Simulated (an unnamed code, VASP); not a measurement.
# BaAuS: VASP beside the unnamed code

```xyz
6
Lattice="3.0150 4.6902 0.0000 3.0150 -4.6902 0.0000 0.0000 0.0000 -5.8834" Properties=species:S:1:pos:R:3 pbc="T T T"
Ba    3.0150   -1.4882   -4.4126
Ba    3.0150    1.4882   -1.4709
Au    0.0000    0.0000    0.0000
Au    0.0000    0.0000   -2.9417
S     3.0150    2.2802   -4.4126
S     3.0150   -2.2802   -1.4709
```

Alike in both runs: functional PBE; k mesh 4 × 4 × 3; no spin polarisation.

The unnamed code relaxed the structure, and its values are those at the end. VASP's run is a single point on that final structure, the one shown.

|  | VASP | unnamed code |
| --- | --- | --- |
| version | VASP 6.6.1 | unnamed code |
| potentials or method | VASP PAW PBE potentials, release 64 (Ba_sv, Au_sv_GW, S) | PAW plane waves |
| plane-wave cutoff (eV) | 540 | 420 |
| occupations | fermi-dirac, width 0.1 eV | fermi-dirac |
| valence electrons in the cell | 70 | 70 |

|  | VASP | unnamed code | unnamed code less VASP |
| --- | --- | --- | --- |
| gap on the k mesh at the Fermi level (eV) | none | none | - |
| pressure (GPa) | 0.5 | 0.0 | -0.45 |
| rms of the force components (eV/Å) | 0.020 | 0.001 | -0.0190 |

A gap of «none» marks a metal or a gap that the smearing closes.

Spin-orbit coupling is off throughout.

Cost of the runs:

|  | VASP | unnamed code |
| --- | --- | --- |
| wall time | not given | 180 s |
| run on | 1 core | 1 thread |
| processor | Intel Xeon Platinum 8488C (Sapphire Rapids) | Arm Neoverse V1 |
| launch command | `mpirun -np 1 vasp_std > vasp.out` | `dft run input.yaml --threads 1 --pin off --max-ram 2560MiB --backend cpu --events-out ev --progress --plain --runs-dir out` |

Each time is that of a single run on a shared host, so it is rough. The unnamed code's time covers its whole relaxation, of 17 steps. The unnamed code was a development build.
